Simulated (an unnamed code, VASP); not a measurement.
# Two plane-wave programs on Ga2O3

```
Ga O
1.0
     2.52866    1.45992    4.54169
    -2.52866    1.45992    4.54169
     0.00000   -2.91984    4.54169
Ga O
4 6
Direct
  0.85577 0.85577 0.85577
  0.64423 0.64423 0.64423
  0.14423 0.14423 0.14423
  0.35577 0.35577 0.35577
  0.05316 0.44684 0.75000
  0.75000 0.05316 0.44684
  0.44684 0.75000 0.05316
  0.94684 0.55316 0.25000
  0.25000 0.94684 0.55316
  0.55316 0.25000 0.94684
```

Alike in both runs: functional PBE; k mesh 6 × 6 × 6; occupations gaussian, width 0.1 eV; no spin polarisation.

The unnamed code relaxed the structure, and its values are those at the end. VASP's run is a single point on that final structure, the one shown.

```csv
,VASP,unnamed code
version,VASP 6.6.1,unnamed code
potentials or method,"VASP PAW PBE potentials, release 64 (Ga_d, O)","scalar-relativistic, plane waves, PAW"
plane-wave cutoff (eV),520,420
valence electrons in the cell,88,88
```

```csv
,VASP,unnamed code,unnamed code less VASP
gap on the k mesh at the Fermi level (eV),2.39,2.40,+0.009
least direct gap on the mesh (eV),2.63,2.63,+0.008
pressure (GPa),1.0,0.0,-0.98
rms of the force components (eV/Å),0.008,0.003,-0.0041
```

Time and hardware:

|  | unnamed code | VASP |
| --- | --- | --- |
| wall time | 67 s | not given |
| run on | 1 thread | 1 core |
| processor | Intel Xeon Platinum 8259CL (Skylake/Cascade Lake) | Intel Xeon Platinum 8124M (Skylake/Cascade Lake) |
| launch command | `dft run input.yaml --threads 1 --pin off --max-ram 2560MiB --backend cpu --events-out ev --progress --plain --runs-dir out` | `mpirun -np 1 vasp_std > vasp.out` |

Each run was timed once on a shared host, so it is rough. The unnamed code's time covers its whole relaxation, of 7 steps. The unnamed code was a development build. These times show the scale of the cost.
